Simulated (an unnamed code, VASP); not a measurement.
## One calculation of Si2Bi, two programs

```
CELL_PARAMETERS angstrom
3.19410 0.00000 0.00000
-1.59705 2.76617 0.00000
0.00000 0.00000 12.65664
ATOMIC_POSITIONS crystal
Si 0.33333 0.66667 0.86723
Si 0.66667 0.33333 0.36723
Si 0.33333 0.66667 0.63277
Si 0.66667 0.33333 0.13277
Bi 0.66667 0.33333 0.75000
Bi 0.33333 0.66667 0.25000
```

Change from the starting cell: species swapped into the VS2 type (P6_3/mmc, No. 194).

Alike in both runs: task single point; functional PBE; k mesh 6 × 6 × 2; occupations gaussian, width 0.1 eV; no spin polarisation.

|  | VASP | unnamed code |
| --- | --- | --- |
| version | VASP 6.6.1 | unnamed code |
| potentials or method | VASP PAW PBE potentials, release 64 (Si, Bi_d) | scalar-relativistic, plane waves, PAW |
| plane-wave cutoff (eV) | 520 | 420 |
| valence electrons in the cell | 46 | 46 |

|  | VASP | unnamed code | unnamed code less VASP |
| --- | --- | --- | --- |
| gap on the k mesh at the Fermi level (eV) | none | none | - |
| rms of the force components (eV/Å) | 3.874 | 3.904 | +0.0304 |

Atom by atom the forces differ by 0.030 eV/Å (rms over components). A gap of «none» marks a metal or a gap that the smearing closes.

The k mesh is coarse, so the values compare programs but aren't converged. Spin-orbit coupling is off throughout.

Time and hardware:

- unnamed code: 4.2 s of wall time on 1 thread of an Intel Xeon Platinum 8259CL (Skylake/Cascade Lake), started by `dft run input.yaml --threads 1 --pin off --max-ram 2560MiB --backend cpu --events-out ev --progress --plain --runs-dir out`.

Each time is that of a single run on a shared host, so it is rough. A time includes anything else that the run computed. The unnamed code was a development build. These times show the scale of the cost.
